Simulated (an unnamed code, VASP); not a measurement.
# Zn4CdRh2 in VASP and in the unnamed code

```
Cd Rh Zn
1.0
     0.00000    4.81027    4.81027
     4.81027    0.00000    4.81027
     4.81027    4.81027    0.00000
Cd Rh Zn
2 4 8
Direct
  0.00000 0.00000 0.00000
  0.25000 0.25000 0.25000
  0.62500 0.62500 0.62500
  0.12500 0.62500 0.62500
  0.62500 0.62500 0.12500
  0.62500 0.12500 0.62500
  0.39120 0.39120 0.39120
  0.42360 0.85880 0.85880
  0.39120 0.39120 0.82640
  0.85880 0.42360 0.85880
  0.82640 0.39120 0.39120
  0.85880 0.85880 0.85880
  0.39120 0.82640 0.39120
  0.85880 0.85880 0.42360
```

Alike in both runs: task single point; functional LDA; k mesh 5 × 5 × 5; no spin polarisation.

|  | VASP | unnamed code |
| --- | --- | --- |
| version | VASP 6.6.1 | unnamed code |
| potentials or method | VASP PAW LDA potentials, release 64 (Cd, Rh_pv, Zn), cutoff 500 eV | PAW plane waves |
| occupations | methfessel-paxton of order 1, width 0.0253 eV | cold, width 0.0253 eV |
| valence electrons in the cell | 180 | 204 |

|  | VASP | unnamed code | unnamed code less VASP |
| --- | --- | --- | --- |
| rms of the force components (eV/Å) | 0.666 | 0.650 | -0.0156 |

LDA's correlation is that of Perdew and Zunger in VASP and of Perdew and Wang (1992) in the unnamed code. Atom by atom the forces differ by 0.016 eV/Å (rms over components). VASP's potentials hold 180 valence electrons a cell and the unnamed code's 204, so a difference there can come from the potentials and not from the codes.
